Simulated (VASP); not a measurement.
# BeZn14O16 (a cell with a defect) in VASP: further runs, part 2 of 3

VASP 6.6.1.

## 3. Single point, PBE

File INCAR:

```
SYSTEM = BeZn14O16
  PREC = Accurate
  ENCUT = 520
  EDIFF = 1E-6
  ISMEAR = -1
  SIGMA = 0.01
  LREAL = Auto
  LASPH = .True.
  NELM = 120
  ALGO = Normal
  ISIF = 2
  LWAVE = .False.
  LCHARG = .False.
  GGA = PE
  NBANDS = 154
  NELECT = 268.0
  GGA_COMPAT = .False.
```

File KPOINTS:

```
Automatic mesh
0
Gamma
  1 1 1
  0 0 0
```

File POSCAR:

```
BeZn14O16
1.0
    6.5598299800      0.0000000000      0.0000000000
   -3.2799149900      5.6809794100      0.0000000000
    0.0000000000      0.0000000000     10.5880969600
Be Zn O
1 14 16
Direct
    0.5935489995      0.2891436285      0.4208036644
    0.1614439814      0.3039972292     -0.0107842798
    0.3417159087      0.1543431047      0.7073448636
    0.1481012429      0.3168740582      0.4943155526
    0.3199906968      0.6353504809      0.2372346994
    0.1689794239      0.8217387642      0.0124907243
    0.3292358102      0.6527467770      0.7417475520
    0.1786847455      0.8319253880      0.4786855484
    0.8579500900      0.2685285212      0.2437914962
    0.6693999030      0.3148147302     -0.0497156384
    0.8307692458      0.1545222992      0.7305505446
    0.8497268223      0.7442413878      0.2443874485
    0.6512033388      0.8084143012     -0.0113470816
    0.8426064687      0.6678841316      0.7463189117
    0.6638695385      0.8526154824      0.4912507904
    0.3883504632      0.1956032437      0.5152765431
    0.1385493910      0.3210794950      0.1726887284
    0.3372503041      0.1490848565      0.9600715821
    0.1630732131      0.3229765270      0.6845062930
    0.3296056101      0.6437516731      0.4270848687
    0.1504874937      0.7942917364      0.1928639309
    0.3182643900      0.6455210863      0.9253501396
    0.1586269157      0.8071738461      0.6724648468
    0.8100900736      0.1984186033      0.4618014945
    0.6553805237      0.3632410630      0.2886771826
    0.8356592237      0.1340624468      0.9214673833
    0.6628025214      0.3275843593      0.7579699195
    0.8781938552      0.7705539281      0.4244649456
    0.6433753954      0.8203731546      0.1721956275
    0.8482694242      0.6681481706      0.9370673538
    0.6597956535      0.8130297026      0.6788998086
```

Potentials or basis: VASP PAW PBE potentials, release 64 (Be, Zn, O).

Command:

```sh
cat potpaw_PBE.64/Be/POTCAR potpaw_PBE.64/Zn/POTCAR potpaw_PBE.64/O/POTCAR > POTCAR
mpirun -np 1 vasp_gam > vasp.out
```

OUTCAR:

```text
SYSTEM = BeZn14O16
   PREC = Accurate
   ENCUT = 520
   EDIFF = 1E-6
   ISMEAR = -1
   LREAL = Auto
   LASPH = .True.
   NELM = 120
   ISIF = 2
   GGA = PE
   NELECT = 268.0

 ion  position               nearest neighbor table
   1  0.594  0.289  0.421-  25 1.47  16 1.54  24 1.85   9 2.60
   2  0.161  0.304  0.989-  18 1.91  17 1.96  26 1.99  22 2.06
   3  0.342  0.154  0.707-  27 1.90  19 1.99  23 2.01  16 2.05   4 3.03   8 3.04
   4  0.148  0.317  0.494-  24 1.98  20 1.99  19 2.02  16 2.10   3 3.03
   5  0.320  0.635  0.237-  17 1.92  21 1.92  29 1.97  20 2.01   9 2.77
   6  0.169  0.822  0.012-  21 1.92  18 1.94  30 1.99  22 2.07
   7  0.329  0.653  0.742-  22 1.95  19 1.97  23 1.99  31 1.99
   8  0.179  0.832  0.479-  28 1.89  20 2.01  23 2.06  16 2.11   3 3.04
   9  0.858  0.269  0.244-  25 1.79  17 1.85  24 2.34   1 2.60   5 2.77
  10  0.669  0.315  0.950-  18 1.89  26 2.00  30 2.01  27 2.04  14 2.95  11 2.96
  11  0.831  0.155  0.731-  19 1.95  27 1.96  31 2.02  26 2.03  10 2.96
  12  0.850  0.744  0.244-  29 1.83  21 1.91  28 1.92  25 2.21
  13  0.651  0.808  0.989-  29 1.95  26 1.99  30 2.00  22 2.01
  14  0.843  0.668  0.746-  27 1.94  23 1.96  31 2.00  30 2.02  10 2.95
  15  0.664  0.853  0.491-  28 1.88  24 2.00  31 2.00  20 2.04
  16  0.388  0.196  0.515-   1 1.54   3 2.05   4 2.10   8 2.11
  17  0.139  0.321  0.173-   9 1.85   5 1.92   2 1.96
  18  0.337  0.149  0.960-  10 1.89   2 1.91   6 1.94
  19  0.163  0.323  0.685-  11 1.95   7 1.97   3 1.99   4 2.02
  20  0.330  0.644  0.427-   4 1.99   8 2.01   5 2.01  15 2.04
  21  0.150  0.794  0.193-  12 1.91   6 1.92   5 1.92
  22  0.318  0.646  0.925-   7 1.95  13 2.01   2 2.06   6 2.07
  23  0.159  0.807  0.672-  14 1.96   7 1.99   3 2.01   8 2.06
  24  0.810  0.198  0.462-   1 1.85   4 1.98  15 2.00   9 2.34
  25  0.655  0.363  0.289-   1 1.47   9 1.79  12 2.21
  26  0.836  0.134  0.921-   2 1.99  13 1.99  10 2.00  11 2.03
  27  0.663  0.328  0.758-   3 1.90  14 1.94  11 1.96  10 2.04
  28  0.878  0.771  0.424-  15 1.88   8 1.89  12 1.92
  29  0.643  0.820  0.172-  12 1.83  13 1.95   5 1.97
  30  0.848  0.668  0.937-   6 1.99  13 2.00  10 2.01  14 2.02
  31  0.660  0.813  0.679-   7 1.99  14 2.00  15 2.00  11 2.02

  LATTYP: Found a hexagonal cell.
 ALAT       =     6.5598299800
 C/A-ratio  =     1.6140810040

  Lattice vectors:

 A1 = (   6.5598299800,   0.0000000000,   0.0000000000)
 A2 = (  -3.2799149900,   5.6809794100,   0.0000000000)
 A3 = (   0.0000000000,   0.0000000000,  10.5880969600)

Analysis of symmetry for initial positions (statically):
=====================================================================
 Subroutine PRICEL returns:
 Original cell was already a primitive cell.

 Routine SETGRP: Setting up the symmetry group for a
 hexagonal supercell.

 Subroutine GETGRP returns: Found  1 space group operations
 (whereof  1 operations were pure point group operations)
 out of a pool of 24 trial point group operations.

The static configuration has the point symmetry C_1 .

Analysis of symmetry for dynamics (positions and initial velocities):
=====================================================================
 Subroutine PRICEL returns:
 Original cell was already a primitive cell.

 Routine SETGRP: Setting up the symmetry group for a
 hexagonal supercell.

[... 113 lines left out ...]
 ===========================================

 Found      1 irreducible k-points:

 Following reciprocal coordinates:
            Coordinates               Weight
  0.000000  0.000000  0.000000      1.000000
   k-points           NKPTS =      1   k-points in BZ     NKDIM =      1   number of bands    NBANDS=    154
   number of dos      NEDOS =    301   number of ions     NIONS =     31
   total plane-waves  NPLWV = 200000
   dimension x,y,z NGX =    50 NGY =   50 NGZ =   80
   dimension x,y,z NGXF=   100 NGYF=  100 NGZF=  160
   ions per type =               1  14  16
   NGX,Y,Z   is equivalent  to a cutoff of  12.67, 12.67, 12.56 a.u.
   NGXF,Y,Z  is equivalent  to a cutoff of  25.34, 25.34, 25.12 a.u.
 SYSTEM =  BeZn14O16
   PREC   = accura    normal or accurate (medium, high low for compatibility)
   ISTART =      0    job   : 0-new  1-cont  2-samecut
   ICHARG =      2    charge: 1-file 2-atom 10-const
   ISPIN  =      1    spin polarized calculation?
   LNONCOLLINEAR =      F non collinear calculations
   LSORBIT =      F    spin-orbit coupling
   LASPH  =      T    aspherical Exc in radial PAW
   ENCUT  =  520.0 eV  38.22 Ry    6.18 a.u.  12.20 12.20 19.69*2*pi/ulx,y,z
   NELM   =    120;   NELMIN=  2; NELMDL= -5     # of ELM steps
   EDIFF  = 0.1E-05   stopping-criterion for ELM
   LREAL  =      T    real-space projection
   EDIFFG = 0.1E-04   stopping-criterion for IOM
   NSW    =      0    number of steps for IOM
   IBRION =     -1    ionic relax: 0-MD 1-quasi-New 2-CG
   NFREE  =      0    steps in history (QN), initial steepest desc. (CG)
   ISIF   =      2    stress and relaxation
   ISYM   =      2    0-nonsym 1-usesym 2-fastsym
   POTIM  = 0.5000    time-step for ionic-motion
   TEBEG  =    0.0;   TEEND  =   0.0 temperature during run
   PSTRESS=    0.0 pullay stress
   NELECT =     268.0000    total number of electrons
   NUPDOWN=      -1.0000    fix difference up-down
   EMIN   =  10.00;   EMAX   =-10.00  energy-range for DOS
   EFERMI =   0.00;   METHOD = LEGACY
   ISMEAR =    -1;   SIGMA  =   0.01  broadening in eV -4-tet -1-fermi 0-gaus
   EFERMI_NEDOS =   21; number of points for ismear=-14 and -15
   IALGO  =     38    algorithm
   IMIX   =      4    mixing-type and parameters
     AMIX     =   0.40;   BMIX     =  1.00
     AMIX_MAG =   1.60;   BMIX_MAG =  1.00
  volume/ion in A,a.u.               =      12.73        85.90
  Fermi-wavevector in a.u.,A,eV,Ry     =   1.439048  2.719406 28.175738  2.070858
  Thomas-Fermi vector in A             =   2.557947
   LORBIT       =      0    0 simple, 1 ext, 2 COOP (PROOUT), +10 PAW based schemes
   GGA     = PE    functional components
   LHFCALC =     F    Hartree Fock is set to
   AEXX    =    0.0000 exact exchange contribution
   IVDW    =     0    specifies the selected vdW correction
   LEPSILON=     F    determine dielectric tensor
   LRPA    =     F    only Hartree local field effects (RPA)
 non-spin polarized calculation
  energy-cutoff  :      520.00
  volume of cell :      394.58
 maximum number of plane-waves:      5306
 NGX is ok and might be reduce to    50
   NGX = 25   NGY = 25   NGZ = 39

 number of electron     268.0000034 magnetization

 Free energy of the ion-electron system (eV)
  ---------------------------------------------------
  ext. energy  EPLUGINS =         0.00000000
  ---------------------------------------------------
  free energy    TOTEN  =      -133.00503238 eV

  energy without entropy =     -133.00503238  energy(sigma->0) =     -133.00503238

 E-fermi :   1.2735     XC(G=0): -10.3329

 val. band max:        0.9546891671   @ k =   0.0000   0.0000   0.0000
 cond. band min:       1.7163849821   @ k =   0.0000   0.0000   0.0000
 fundamental gap:      0.7616958150
 Fermi energy:         1.2734703194

 k-point     1 :       0.0000    0.0000    0.0000
  band No.  band energies     occupation
      1     -17.2996      2.00000
      2     -16.9116      2.00000
      3     -16.7662      2.00000
      4     -16.6952      2.00000
      5     -16.6349      2.00000
      6     -16.5663      2.00000
[... 138 lines left out ...]
    145       6.8430      0.00000
    146       6.9526      0.00000
 [bands above 146 left out]

------------------------ aborting loop because EDIFF is reached ----------------------------------------

  FORCE on cell =-STRESS in cart. coord.  units (eV):
  Direction    XX          YY          ZZ          XY          YZ          ZX
  --------------------------------------------------------------------------------------
  -------------------------------------------------------------------------------------
  Total       26.1016693     23.1171658     22.5471973     -0.3343765      0.5633501      0.3011494
  in kB      105.9851837     93.8666810     91.5523381     -1.3577274      2.2874693      1.2228099
  external PRESSURE =      97.1347342 kB  Pullay stress =       0.0000000 kB

 VOLUME and BASIS-vectors are now :
 -----------------------------------------------------------------------------
  energy-cutoff  :      520.00
  volume of cell :      394.58
      direct lattice vectors                 reciprocal lattice vectors
     6.559829980  0.000000000  0.000000000     0.152442975  0.088012993  0.000000000
    -3.279914990  5.680979410  0.000000000     0.000000000  0.176025986  0.000000000
     0.000000000  0.000000000 10.588096960     0.000000000  0.000000000  0.094445678

 POSITION                                       TOTAL-FORCE (eV/Angst)
 -----------------------------------------------------------------------------------
      2.94521      1.64262      4.45551         1.596040     -0.640426      1.150662
      0.06196      1.72700     10.47391        -0.167100      0.234324      0.266356
      1.73537      0.87682      7.48944        -0.134893     -0.122830      0.069386
     -0.06780      1.80016      5.23386         0.210482      0.019064      0.068390
      0.01519      3.60941      2.51186         0.454900      0.576492      0.065759
     -1.58676      4.66828      0.13225         0.176137      0.035436      0.048812
[... 23 lines left out ...]
      3.37303      3.79574      9.92176        -0.286808     -0.156353      0.135480
      1.66148      4.61881      7.18826        -0.028770      0.255310      0.070358
 -----------------------------------------------------------------------------------
    total drift:                                0.006698      0.003164     -0.008437

  FREE ENERGIE OF THE ION-ELECTRON SYSTEM (eV)
  ---------------------------------------------------
  free  energy   TOTEN  =      -133.0050323769 eV

  energy  without entropy=     -133.0050323769  energy(sigma->0) =     -133.00503238
```

Run time: 2.5 min. Hardware: 1 thread of AMD EPYC 7R43 (Zen 3), shared host; peak memory 0.41 GiB.

Results:

```
Free energy   : -133.0050 eV
Largest force : 2.069 eV/Å
```

Forces on the atoms (eV/Å):
```
Be   1.596 -0.640  1.151
Zn  -0.167  0.234  0.266
Zn  -0.135 -0.123  0.069
Zn   0.210  0.019  0.068
Zn   0.455  0.576  0.066
Zn   0.176  0.035  0.049
Zn  -0.092  0.082  0.102
Zn  -0.073  0.033  0.245
Zn   0.852 -0.656 -0.266
Zn   0.149  0.190 -0.192
Zn  -0.072 -0.142  0.103
Zn   1.029 -0.790  0.278
Zn   0.065  0.102  0.151
Zn  -0.036  0.222 -0.136
Zn  -0.335  0.039  0.109
O   -0.332  0.115 -1.170
O   -0.542 -0.573  0.126
O    0.060 -0.138 -0.196
O   -0.176 -0.206 -0.073
O   -0.060  0.138  0.114
O   -0.163 -0.082 -0.126
O    0.152 -0.056  0.177
O    0.029  0.079  0.002
O   -0.656  0.010 -0.150
O   -1.313  0.475 -0.746
O   -0.098 -0.003  0.148
O    0.243 -0.112 -0.165
O    0.484  0.395  0.300
O   -0.934  0.677 -0.509
O   -0.287 -0.156  0.135
O   -0.029  0.255  0.070
```

Caveat: the k points lie up to 1.11 Å⁻¹ apart; the cell carries a net charge on a neutralising background, which shifts energy and pressure; the cell is charged against a uniform background, so pressure and absolute levels hang on convention.

(Continued in part 3 of 3.)
